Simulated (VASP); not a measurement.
Here is a VASP 6.6.1 calculation.

The input POSCAR:

```
ScHg
1.0
    3.4800000000      0.0000000000      0.0000000000
    0.0000000000      3.4800000000      0.0000000000
    0.0000000000      0.0000000000      3.4800000000
Sc Hg
1 1
Direct
    0.5000000000      0.5000000000      0.5000000000
    0.0000000000      0.0000000000      0.0000000000
```

The input INCAR.step1:

```
ALGO = Normal
EDIFF = 1E-4
ENCUT = 600
GGA = PE
ISMEAR = -1
LASPH = True
LCHARG = False
LREAL = False
LWAVE = True
NELM = 60
PREC = Accurate
SIGMA = 0.1
```

The input INCAR.step2:

```
ALGO = Normal
EDIFF = 1E-6
EDIFFG = -0.01
ENCUT = 600
IBRION = 2
ISIF = 3
ISMEAR = -1
ISTART = 1
LASPH = True
LCHARG = False
LMIXTAU = True
LREAL = False
LWAVE = False
METAGGA = R2SCAN
NELM = 60
NSW = 80
PREC = Accurate
SIGMA = 0.1
```

KPOINTS

```
k-points
0
Gamma
  9 9 9
```

Potentials or basis: VASP PAW PBE potentials, release 64 (Sc_sv, Hg).

Command:

```sh
$ cat potpaw_PBE.64/Sc_sv/POTCAR potpaw_PBE.64/Hg/POTCAR > POTCAR
$ cp INCAR.step1 INCAR
$ mpirun -np 1 vasp_std > vasp.out
$ cp INCAR.step2 INCAR
$ mpirun -np 1 vasp_std > vasp.out
```

Estimate the space group after relaxing (to 0.1 Å).

Pm-3m (No. 221).

Estimate the relaxed volume.

21.53 Å³/atom.

Final structure:
```cif
data_structure
_symmetry_space_group_name_H-M 'P 1'
_symmetry_Int_Tables_number 1
_cell_length_a 3.5050
_cell_length_b 3.5050
_cell_length_c 3.5050
_cell_angle_alpha 90.000
_cell_angle_beta 90.000
_cell_angle_gamma 90.000
_cell_volume 43.06
loop_
_atom_site_label
_atom_site_type_symbol
_atom_site_fract_x
_atom_site_fract_y
_atom_site_fract_z
_atom_site_occupancy
Sc1 Sc 0.50000 0.50000 0.50000 1
Hg1 Hg 0.00000 0.00000 0.00000 1
```

Caveat: the PAW data sets were made with another functional, which shifts forces and pressure a little. Zero-point motion and thermal expansion aren't in these numbers.

Run time: the r2SCAN cell relaxation behind this (2 atoms in its input) took 3.9 min of wall time on one MPI rank of Intel Xeon (Emerald Rapids). The host was shared, so the time is rough.
